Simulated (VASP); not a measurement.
# Mg5CdS6 (P4/mmm) in VASP: a series of runs, part 2 of 2

VASP 6.6.1.

## (3) Single point, PBE

This run uses another cell than the first one, of 20.89 Å³/atom.

The input, INCAR:

```
SYSTEM = Mg5CdS6
PREC = Accurate
ENCUT = 520
EDIFF = 1E-6
ISMEAR = 0
SIGMA = 0.1
LREAL = .FALSE.
LASPH = .TRUE.
NELM = 100
ALGO = Normal
ISIF = 2
LWAVE = .FALSE.
LCHARG = .TRUE.
GGA = PE
LELF = .TRUE.
LVHAR = .TRUE.
NBANDS = 41
```

The input, KPOINTS:

```
Automatic mesh
0
G
  4 4 1
  0 0 0
```

The input, POSCAR:

```
Mg5CdS6
1.0
    3.8946679800      0.0000000000      0.0000000000
    0.0000000000      3.8946679800      0.0000000000
    0.0000000000      0.0000000000     16.5236768100
Mg Cd S
5 1 6
Direct
    0.0000000000      0.0000000000      0.6666666700
    0.5000000000      0.5000000000      0.5000000000
    0.0000000000      0.0000000000      0.3333333300
    0.5000000000      0.5000000000      0.1666666700
    0.5000000000      0.5000000000      0.8333333300
    0.0000000000      0.0000000000      0.0000000000
    0.0000000000      0.0000000000      0.5000000000
    0.5000000000      0.5000000000      0.3333333300
    0.0000000000      0.0000000000      0.1666666700
    0.5000000000      0.5000000000      0.0000000000
    0.0000000000      0.0000000000      0.8333333300
    0.5000000000      0.5000000000      0.6666666700
```

Potentials or basis: VASP PAW PBE potentials, release 64 (Mg, Cd, S).

The run is started by

```console
$ cat potpaw_PBE.64/Mg/POTCAR potpaw_PBE.64/Cd/POTCAR potpaw_PBE.64/S/POTCAR > POTCAR
$ mpirun -np 1 vasp_std > vasp.out
```

OUTCAR:

```text
SYSTEM = Mg5CdS6
   PREC = Accurate
   ENCUT = 520
   EDIFF = 1E-6
   ISMEAR = 0
   LREAL = .FALSE.
   LASPH = .TRUE.
   NELM = 100
   ISIF = 2
   GGA = PE

 ion  position               nearest neighbor table
   1  0.000  0.000  0.667-  11 2.75  12 2.75  12 2.75  12 2.75  12 2.75   7 2.75
   2  0.500  0.500  0.500-   7 2.75   7 2.75   7 2.75   7 2.75  12 2.75   8 2.75
   3  0.000  0.000  0.333-   9 2.75   8 2.75   8 2.75   8 2.75   8 2.75   7 2.75
   4  0.500  0.500  0.167-   8 2.75   9 2.75   9 2.75   9 2.75   9 2.75  10 2.75
   5  0.500  0.500  0.833-  12 2.75  11 2.75  11 2.75  11 2.75  11 2.75  10 2.75
   6  0.000  0.000  0.000-  10 2.75  10 2.75  10 2.75  10 2.75  11 2.75   9 2.75
   7  0.000  0.000  0.500-   2 2.75   2 2.75   2 2.75   2 2.75   3 2.75   1 2.75
   8  0.500  0.500  0.333-   4 2.75   3 2.75   3 2.75   3 2.75   3 2.75   2 2.75
   9  0.000  0.000  0.167-   3 2.75   4 2.75   4 2.75   4 2.75   4 2.75   6 2.75
  10  0.500  0.500  0.000-   6 2.75   6 2.75   6 2.75   6 2.75   4 2.75   5 2.75
  11  0.000  0.000  0.833-   1 2.75   5 2.75   5 2.75   5 2.75   5 2.75   6 2.75
  12  0.500  0.500  0.667-   5 2.75   1 2.75   1 2.75   1 2.75   1 2.75   2 2.75

  LATTYP: Found a simple tetragonal cell.
 ALAT       =     3.8946679800
 C/A-ratio  =     4.2426406808

  Lattice vectors:

 A1 = (   3.8946679800,   0.0000000000,   0.0000000000)
 A2 = (   0.0000000000,   3.8946679800,   0.0000000000)
 A3 = (   0.0000000000,   0.0000000000,  16.5236768100)

Analysis of symmetry for initial positions (statically):
=====================================================================
 Subroutine PRICEL returns:
 Original cell was already a primitive cell.

 Routine SETGRP: Setting up the symmetry group for a
 simple tetragonal supercell.

 Subroutine GETGRP returns: Found 16 space group operations
 (whereof 16 operations were pure point group operations)
 out of a pool of 16 trial point group operations.

The static configuration has the point symmetry D_4h.

Analysis of symmetry for dynamics (positions and initial velocities):
=====================================================================
 Subroutine PRICEL returns:
 Original cell was already a primitive cell.

 Routine SETGRP: Setting up the symmetry group for a
 simple tetragonal supercell.

 Subroutine GETGRP returns: Found 16 space group operations
 (whereof 16 operations were pure point group operations)
 out of a pool of 16 trial point group operations.

The dynamic configuration has the point symmetry D_4h.

 Subroutine INISYM returns: Found 16 space group operations
 (whereof 16 operations are pure point group operations),
 and found     1 'primitive' translations

----------------------------------------------------------------------------------------

                                     Primitive cell

  volume of cell :     250.6384

  direct lattice vectors                    reciprocal lattice vectors
     3.894667980  0.000000000  0.000000000     0.256761297  0.000000000  0.000000000
     0.000000000  3.894667980  0.000000000     0.000000000  0.256761297  0.000000000
     0.000000000  0.000000000 16.523676810     0.000000000  0.000000000  0.060519218

  length of vectors
     3.894667980  3.894667980 16.523676810     0.256761297  0.256761297  0.060519218

  position of ions in fractional coordinates (direct lattice)
     0.000000000  0.000000000  0.666666670
[... 66 lines left out ...]
   ions per type =               5   1   6
   NGX,Y,Z   is equivalent  to a cutoff of  12.81, 12.81, 12.68 a.u.
   NGXF,Y,Z  is equivalent  to a cutoff of  25.61, 25.61, 25.35 a.u.
 SYSTEM =  Mg5CdS6
   PREC   = accura    normal or accurate (medium, high low for compatibility)
   ISTART =      0    job   : 0-new  1-cont  2-samecut
   ICHARG =      2    charge: 1-file 2-atom 10-const
   ISPIN  =      1    spin polarized calculation?
   LNONCOLLINEAR =      F non collinear calculations
   LSORBIT =      F    spin-orbit coupling
   LASPH  =      T    aspherical Exc in radial PAW
   ENCUT  =  520.0 eV  38.22 Ry    6.18 a.u.   7.24  7.24 30.72*2*pi/ulx,y,z
   NELM   =    100;   NELMIN=  2; NELMDL= -5     # of ELM steps
   EDIFF  = 0.1E-05   stopping-criterion for ELM
   LREAL  =      F    real-space projection
   EDIFFG = 0.1E-04   stopping-criterion for IOM
   NSW    =      0    number of steps for IOM
   IBRION =     -1    ionic relax: 0-MD 1-quasi-New 2-CG
   NFREE  =      0    steps in history (QN), initial steepest desc. (CG)
   ISIF   =      2    stress and relaxation
   ISYM   =      2    0-nonsym 1-usesym 2-fastsym
   POTIM  = 0.5000    time-step for ionic-motion
   TEBEG  =    0.0;   TEEND  =   0.0 temperature during run
   PSTRESS=    0.0 pullay stress
   NELECT =      58.0000    total number of electrons
   NUPDOWN=      -1.0000    fix difference up-down
   EMIN   =  10.00;   EMAX   =-10.00  energy-range for DOS
   EFERMI =   0.00;   METHOD = LEGACY
   ISMEAR =     0;   SIGMA  =   0.10  broadening in eV -4-tet -1-fermi 0-gaus
   EFERMI_NEDOS =   21; number of points for ismear=-14 and -15
   IALGO  =     38    algorithm
   IMIX   =      4    mixing-type and parameters
     AMIX     =   0.40;   BMIX     =  1.00
     AMIX_MAG =   1.60;   BMIX_MAG =  1.00
  volume/ion in A,a.u.               =      20.89       140.95
  Fermi-wavevector in a.u.,A,eV,Ry     =   1.005082  1.899330 13.744476  1.010190
  Thomas-Fermi vector in A             =   2.137739
   LORBIT       =      0    0 simple, 1 ext, 2 COOP (PROOUT), +10 PAW based schemes
   GGA     = PE    functional components
   LHFCALC =     F    Hartree Fock is set to
   AEXX    =    0.0000 exact exchange contribution
   IVDW    =     0    specifies the selected vdW correction
   LEPSILON=     F    determine dielectric tensor
   LRPA    =     F    only Hartree local field effects (RPA)
 non-spin polarized calculation
 Gauss-broadening in eV      SIGMA  =   0.10
  energy-cutoff  :      520.00
  volume of cell :      250.64
 maximum number of plane-waves:      6758
 NGX is ok and might be reduce to    30

 number of electron      58.0000017 magnetization

 Free energy of the ion-electron system (eV)
  ---------------------------------------------------
  ext. energy  EPLUGINS =         0.00000000
  ---------------------------------------------------
  free energy    TOTEN  =       -47.34981013 eV

  energy without entropy =      -47.34981013  energy(sigma->0) =      -47.34981013

 E-fermi :   3.2519     XC(G=0):  -9.2180

 val. band max:        2.7563474583   @ k =   0.5000   0.0000   0.0000
 cond. band min:       3.9775988798   @ k =   0.5000   0.5000   0.0000
 fundamental gap:      1.2212514216
 Fermi energy:         3.2519229860

 k-point     1 :       0.0000    0.0000    0.0000
  band No.  band energies     occupation
      1      -9.5687      2.00000
      2      -9.3083      2.00000
      3      -9.2390      2.00000
      4      -8.8030      2.00000
      5      -8.6590      2.00000
      6      -8.3906      2.00000
[... 253 lines left out ...]
     40       9.0091      0.00000
     41       9.0091      0.00000

------------------------ aborting loop because EDIFF is reached ----------------------------------------

  FORCE on cell =-STRESS in cart. coord.  units (eV):
  Direction    XX          YY          ZZ          XY          YZ          ZX
  --------------------------------------------------------------------------------------
  -------------------------------------------------------------------------------------
  Total      -10.9168481    -10.9168481    -11.3949862      0.0000000      0.0000000     -0.0000000
  in kB      -69.7847101    -69.7847101    -72.8411531      0.0000000      0.0000000     -0.0000000
  external PRESSURE =     -70.8035244 kB  Pullay stress =       0.0000000 kB

 VOLUME and BASIS-vectors are now :
 -----------------------------------------------------------------------------
  energy-cutoff  :      520.00
  volume of cell :      250.64
      direct lattice vectors                 reciprocal lattice vectors
     3.894667980  0.000000000  0.000000000     0.256761297  0.000000000  0.000000000
     0.000000000  3.894667980  0.000000000     0.000000000  0.256761297  0.000000000
     0.000000000  0.000000000 16.523676810     0.000000000  0.000000000  0.060519218

 POSITION                                       TOTAL-FORCE (eV/Angst)
 -----------------------------------------------------------------------------------
      0.00000      0.00000     11.01578        -0.000000      0.000000     -0.015507
      1.94733      1.94733      8.26184        -0.000000      0.000000      0.000000
      0.00000      0.00000      5.50789         0.000000      0.000000      0.015507
      1.94733      1.94733      2.75395        -0.000000     -0.000000      0.018499
      1.94733      1.94733     13.76973        -0.000000     -0.000000     -0.018499
      0.00000      0.00000      0.00000        -0.000000      0.000000      0.000000
      0.00000      0.00000      8.26184        -0.000000      0.000000      0.000000
      1.94733      1.94733      5.50789        -0.000000     -0.000000      0.006916
      0.00000      0.00000      2.75395        -0.000000      0.000000      0.355558
      1.94733      1.94733      0.00000        -0.000000      0.000000      0.000000
      0.00000      0.00000     13.76973         0.000000      0.000000     -0.355558
      1.94733      1.94733     11.01578         0.000000     -0.000000     -0.006916
 -----------------------------------------------------------------------------------
    total drift:                                0.000000      0.000000      0.000000

  FREE ENERGIE OF THE ION-ELECTRON SYSTEM (eV)
  ---------------------------------------------------
  free  energy   TOTEN  =       -47.3498101340 eV

  energy  without entropy=      -47.3498101340  energy(sigma->0) =      -47.34981013
```

It took 55 s on 1 thread of Intel Xeon Platinum 8488C (Sapphire Rapids), shared host; peak memory 0.33 GiB.

What came out:

```
Free energy            : -47.3498 eV
Pressure               : -7.1 GPa
Largest force          : 0.356 eV/Å
Band gap on the k mesh : 1.22 eV (least direct gap 1.76 eV)
```

Forces on the atoms (eV/Å):
```
Mg   0.000  0.000 -0.016
Mg   0.000  0.000  0.000
Mg   0.000  0.000  0.016
Mg   0.000  0.000  0.018
Mg   0.000  0.000 -0.018
Cd   0.000  0.000  0.000
S    0.000  0.000  0.000
S    0.000  0.000  0.007
S    0.000  0.000  0.356
S    0.000  0.000  0.000
S    0.000  0.000 -0.356
S    0.000  0.000 -0.007
```

Stress tensor (GPa, compression positive):
```
-6.98  0.00  0.00
 0.00 -6.98  0.00
 0.00  0.00 -7.28
```

Levels at points of the mesh, in eV from the valence-band top:
```
           k point  band 25  band 26  band 27  band 28  band 29  band 30  band 31  band 32  band 33  band 34
(0.00, 0.00, 0.00)    -0.81    -0.81    -0.46    -0.45    -0.45     1.31     2.02     2.70     2.93     3.60
(0.50, 0.00, 0.00)    -0.86    -0.85    -0.83    -0.67     0.00     4.07     4.14     4.20     4.20     4.80
(0.50, 0.50, 0.00)    -2.24    -1.82    -1.80    -1.80    -1.78     1.22     1.95     3.00     3.38     3.39
```

Caveat: the cell stands under tension.
